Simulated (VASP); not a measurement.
Here is a VASP 6.6.1 calculation.

The input INCAR:

```
SYSTEM = Si
PREC = Accurate
ENCUT = 400
EDIFF = 1E-8
ISMEAR = -1
SIGMA = 0.05
LREAL = .False.
LASPH = .True.
NELM = 120
ALGO = Normal
ISIF = 2
LWAVE = .False.
LCHARG = .False.
GGA = PE
LEFG = .True.
NBANDS = 11
GGA_COMPAT = .False.
```

File KPOINTS:

```
regular mesh
0
Gamma
  9 9 9
  0 0 0
```

The input POSCAR:

```
Si
1.0
    0.0000000000      2.7218511865      2.7218511865
    2.7218511865      0.0000000000      2.7218511865
    2.7218511865      2.7218511865      0.0000000000
Si
2
Direct
    0.7500000000      0.7500000000      0.7500000000
    0.5000000000      0.5000000000      0.5000000000
```

Potentials or basis: VASP PAW PBE potentials, release 64 (Si).

Run with:

```console
$ cat potpaw_PBE.64/Si/POTCAR > POTCAR
$ mpirun -np 1 vasp_std > vasp.out
```

Q: What does it give for the pressure?

A: 1.2 GPa.

Q: What does it give for the band gap on the k mesh?

A: 0.60 eV (least direct gap 2.56 eV).

Caveat: an odd mesh through Γ misses points on the zone boundary, where band edges can lie.

The VASP run behind this (2 atoms in its input) took 18 s of wall time on one MPI rank of Intel Xeon 8481C. The host was shared with other jobs.
